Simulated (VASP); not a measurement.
# ZrSb4S3 (Cmmm) in VASP: single point with PBE

Aim: the single point of ZrSb4S3 with PBE.

Everything below comes from runs of VASP 6.6.1. Logs are shortened: lines on timing, memory, paths and dates and some standing lists are left out, and cuts for length are marked.

### Step 1. The cell of the first run

The structure is orthorhombic, space group Cmmm (No. 65). Conventional cell: a = 5.827 Å, b = 11.246 Å, c = 7.258 Å, α = 90.00°, β = 90.00°, γ = 90.00°. Within 3.1 Å of Zr (site symmetry mmm) lie 4 S at 2.36 to 2.91 Å and 2 Sb at 2.98 Å. Sb (site symmetry 2/m) has 6 Sb at 2.91 to 3.91 Å and 4 S at 3.41 Å within 4.0 Å. Within 3.5 Å of Sb (site symmetry m2m) lie 1 S at 2.64 Å and 2 Sb at 2.93 Å and 1 Zr at 2.98 Å. Within 3.1 Å of S (site symmetry mm2) lie 1 Zr at 2.36 Å and 1 S at 2.54 Å. S (site symmetry mmm) has 2 Sb at 2.64 Å and 2 Zr at 2.91 Å within 3.5 Å.

The cell was generated, and may not be a known phase.

### Step 2. Single point, PBE

INCAR

```
  PREC = Accurate
  ENCUT = 500
  EDIFF = 1E-6
  ISMEAR = 0
  SIGMA = 0.2
  LREAL = F
  LASPH = T
  NELM = 120
  ALGO = Normal
  ISIF = 2
  LWAVE = F
  LCHARG = F
  GGA = PE
  NBANDS = 35
  GGA_COMPAT = F
```

KPOINTS

```
regular mesh
0
Gamma
  3 3 3
```

POSCAR

```
ZrSb4S3
1.0
    2.9134213795     -5.6232426885      0.0000000000
    2.9134213795      5.6232426885      0.0000000000
    0.0000000000      0.0000000000      7.2580286752
Zr Sb S
1 4 3
Direct
    0.0000000000      0.0000000000      0.5000000000
    0.0000000000      0.5000000000      0.0000000000
    0.5000000000      0.0000000000      0.0000000000
    0.2650558871      0.7349441129      0.5000000000
    0.7349441129      0.2650558871      0.5000000000
    0.0000000000      0.0000000000      0.8250645929
    0.0000000000      0.0000000000      0.1749354071
    0.5000000000      0.5000000000      0.5000000000
```

Potentials or basis: VASP PAW PBE potentials, release 64 (Zr_sv, Sb, S).

Run with:

```bash
cat potpaw_PBE.64/Zr_sv/POTCAR potpaw_PBE.64/Sb/POTCAR potpaw_PBE.64/S/POTCAR > POTCAR
mpirun -np 1 vasp_std > vasp.out
```

OUTCAR:

```text
PREC = Accurate
   ENCUT = 500
   EDIFF = 1E-6
   ISMEAR = 0
   LREAL = F
   LASPH = T
   NELM = 120
   ISIF = 2
   GGA = PE

 ion  position               nearest neighbor table
   1  0.000  0.000  0.500-   6 2.36   7 2.36   8 2.91   8 2.91   4 2.98   5 2.98
   2  0.000  0.500  0.000-   3 2.91   3 2.91
   3  0.500  0.000  0.000-   2 2.91   2 2.91
   4  0.265  0.735  0.500-   8 2.64   5 2.93   5 2.93   1 2.98
   5  0.735  0.265  0.500-   8 2.64   4 2.93   4 2.93   1 2.98
   6  0.000  0.000  0.825-   1 2.36   7 2.54
   7  0.000  0.000  0.175-   1 2.36   6 2.54
   8  0.500  0.500  0.500-   4 2.64   5 2.64   1 2.91   1 2.91

  LATTYP: Found a base centered orthorhombic cell.
 ALAT       =     5.8268427590
 B/A-ratio  =     1.9301165043
 C/A-ratio  =     1.2456194504

  Lattice vectors:

 A1 = (   2.9134213795,  -5.6232426885,   0.0000000000)
 A2 = (   2.9134213795,   5.6232426885,   0.0000000000)
 A3 = (   0.0000000000,   0.0000000000,   7.2580286752)

Analysis of symmetry for initial positions (statically):
=====================================================================
 Subroutine PRICEL returns:
 Original cell was already a primitive cell.

 Routine SETGRP: Setting up the symmetry group for a
 base centered orthorhombic supercell.

 Subroutine GETGRP returns: Found  8 space group operations
 (whereof  8 operations were pure point group operations)
 out of a pool of  8 trial point group operations.

The static configuration has the point symmetry D_2h.

Analysis of symmetry for dynamics (positions and initial velocities):
=====================================================================
 Subroutine PRICEL returns:
 Original cell was already a primitive cell.

 Routine SETGRP: Setting up the symmetry group for a
 base centered orthorhombic supercell.

 Subroutine GETGRP returns: Found  8 space group operations
 (whereof  8 operations were pure point group operations)
 out of a pool of  8 trial point group operations.

The dynamic configuration has the point symmetry D_2h.

 Subroutine INISYM returns: Found  8 space group operations
 (whereof  8 operations are pure point group operations),
 and found     1 'primitive' translations

----------------------------------------------------------------------------------------

                                     Primitive cell

  volume of cell :     237.8148
[... 88 lines left out ...]
   IBRION =     -1    ionic relax: 0-MD 1-quasi-New 2-CG
   NFREE  =      0    steps in history (QN), initial steepest desc. (CG)
   ISIF   =      2    stress and relaxation
   ISYM   =      2    0-nonsym 1-usesym 2-fastsym
   POTIM  = 0.5000    time-step for ionic-motion
   TEBEG  =    0.0;   TEEND  =   0.0 temperature during run
   PSTRESS=    0.0 pullay stress
   NELECT =      50.0000    total number of electrons
   NUPDOWN=      -1.0000    fix difference up-down
   EMIN   =  10.00;   EMAX   =-10.00  energy-range for DOS
   EFERMI =   0.00;   METHOD = LEGACY
   ISMEAR =     0;   SIGMA  =   0.20  broadening in eV -4-tet -1-fermi 0-gaus
   EFERMI_NEDOS =   21; number of points for ismear=-14 and -15
   IALGO  =     38    algorithm
   IMIX   =      4    mixing-type and parameters
     AMIX     =   0.40;   BMIX     =  1.00
     AMIX_MAG =   1.60;   BMIX_MAG =  1.00
  volume/ion in A,a.u.               =      29.73       200.61
  Fermi-wavevector in a.u.,A,eV,Ry     =   0.973461  1.839575 12.893239  0.947626
  Thomas-Fermi vector in A             =   2.103842
   LORBIT       =      0    0 simple, 1 ext, 2 COOP (PROOUT), +10 PAW based schemes
   GGA     = PE    functional components
   LHFCALC =     F    Hartree Fock is set to
   AEXX    =    0.0000 exact exchange contribution
   IVDW    =     0    specifies the selected vdW correction
   LEPSILON=     F    determine dielectric tensor
   LRPA    =     F    only Hartree local field effects (RPA)
 non-spin polarized calculation
 Gauss-broadening in eV      SIGMA  =   0.20
  energy-cutoff  :      500.00
  volume of cell :      237.81
 maximum number of plane-waves:      6059
 NGX is ok and might be reduce to    48

 number of electron      49.9999998 magnetization

 Free energy of the ion-electron system (eV)
  ---------------------------------------------------
  ext. energy  EPLUGINS =         0.00000000
  ---------------------------------------------------
  free energy    TOTEN  =       -36.15116739 eV

  energy without entropy =      -36.04009831  energy(sigma->0) =      -36.09563285

 E-fermi :   4.7829     XC(G=0):  -8.9466

 val. band max:        4.7784069070   @ k =   0.0000   0.0000   0.3333
 cond. band min:       4.9124948340   @ k =   0.3333   0.0000   0.3333
 fundamental gap:      0.1340879270
 Fermi energy:         4.7829282467

 k-point     1 :       0.0000    0.0000    0.0000
  band No.  band energies     occupation
      1     -44.6890      2.00000
      2     -22.8511      2.00000
      3     -22.7568      2.00000
      4     -22.6815      2.00000
      5      -8.5081      2.00000
      6      -8.0684      2.00000
[... 293 lines left out ...]
     34       7.2445      0.00000
     35       9.9329      0.00000

------------------------ aborting loop because EDIFF is reached ----------------------------------------

  FORCE on cell =-STRESS in cart. coord.  units (eV):
  Direction    XX          YY          ZZ          XY          YZ          ZX
  --------------------------------------------------------------------------------------
  -------------------------------------------------------------------------------------
  Total       -0.0528489     -0.1090927     -0.0839068     -0.0000000      0.0000000      0.0000000
  in kB       -0.3560471     -0.7349661     -0.5652871     -0.0000000      0.0000000      0.0000000
  external PRESSURE =      -0.5521001 kB  Pullay stress =       0.0000000 kB

 VOLUME and BASIS-vectors are now :
 -----------------------------------------------------------------------------
  energy-cutoff  :      500.00
  volume of cell :      237.81
      direct lattice vectors                 reciprocal lattice vectors
     2.913421379 -5.623242689  0.000000000     0.171619527 -0.088916667  0.000000000
     2.913421379  5.623242689  0.000000000     0.171619527  0.088916667  0.000000000
     0.000000000  0.000000000  7.258028675     0.000000000  0.000000000  0.137778458

 POSITION                                       TOTAL-FORCE (eV/Angst)
 -----------------------------------------------------------------------------------
      0.00000      0.00000      3.62901         0.000000      0.000000      0.000000
      1.45671      2.81162      0.00000         0.000000      0.000000      0.000000
      1.45671     -2.81162      0.00000         0.000000      0.000000      0.000000
      2.91342      2.64230      3.62901         0.000000     -0.003690      0.000000
      2.91342     -2.64230      3.62901         0.000000      0.003690      0.000000
      0.00000      0.00000      5.98834        -0.000000      0.000000      0.000471
      0.00000      0.00000      1.26969        -0.000000      0.000000     -0.000471
      2.91342      0.00000      3.62901         0.000000      0.000000      0.000000
 -----------------------------------------------------------------------------------
    total drift:                               -0.000000     -0.000000      0.000000

  FREE ENERGIE OF THE ION-ELECTRON SYSTEM (eV)
  ---------------------------------------------------
  free  energy   TOTEN  =       -36.1511673874 eV

  energy  without entropy=      -36.0400983076  energy(sigma->0) =      -36.09563285
```

Run time: 2.9 min. Hardware: 1 thread of Intel Xeon 8481C, shared host; peak memory 0.37 GiB.

Results:

* Free energy: -36.1512 eV
* Pressure: -0.1 GPa
* Largest force: 0.004 eV/Å
* Band gap on the k mesh: zero (bands 25 and 26 overlap by 0.77 eV)

Forces on the atoms (eV/Å):
```
Zr   0.000  0.000  0.000
Sb   0.000  0.000  0.000
Sb   0.000  0.000  0.000
Sb   0.000 -0.004  0.000
Sb   0.000  0.004  0.000
S    0.000  0.000  0.000
S    0.000  0.000  0.000
S    0.000  0.000  0.000
```

Caveat: the k points lie up to 0.40 Å⁻¹ apart, too coarse for converged energies and pressures of a metal; spin-orbit coupling is left out, which moves the levels of the heavy elements.

The gap in the log of VASP goes by the Fermi energy; the results here count the filled bands.